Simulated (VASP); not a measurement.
A run of VASP 6.6.1 is set up as follows.

INCAR

```
  ALGO = Normal
  EDIFF = 1E-6
  ENCUT = 600
  GGA = PE
  GGA_COMPAT = F
  ISIF = 2
  ISMEAR = 0
  ISPIN = 2
  LASPH = T
  LCHARG = T
  LELF = T
  LMAXMIX = 4
  LORBIT = 11
  LREAL = F
  LVHAR = T
  LWAVE = F
  MAGMOM = 0 1.5
  NBANDS = 22
  NELM = 200
  PREC = Accurate
  SIGMA = 0.05
```

Contents of KPOINTS:

```
k-points
0
Gamma
  12 12 12
```

File POSCAR:

```
GaCo
1.0
    2.8831002815      0.0000000000      0.0000000000
    0.0000000000      2.8831002815      0.0000000000
    0.0000000000      0.0000000000      2.8831002815
Ga Co
1 1
Direct
    0.5000000000      0.5000000000      0.5000000000
    0.0000000000      0.0000000000      0.0000000000
```

Potentials or basis: VASP PAW PBE potentials, release 64 (Ga_d, Co).

Launch:

```bash
$ cat potpaw_PBE.64/Ga_d/POTCAR potpaw_PBE.64/Co/POTCAR > POTCAR
$ mpirun -np 1 vasp_std > vasp.out
```

Task: What does it give for the net moment?

Result: 0.06 μB per cell.

Task: What does it give for the site moments?

Result: Ga -0.00; Co +0.07 μB.

Task: What does it give for the pressure?

Result: -0.2 GPa.

Cost: the PBE single point behind this (2 atoms in its input) took 71 s of wall time on one MPI rank of Intel Xeon 8481C. The host was shared with other jobs.
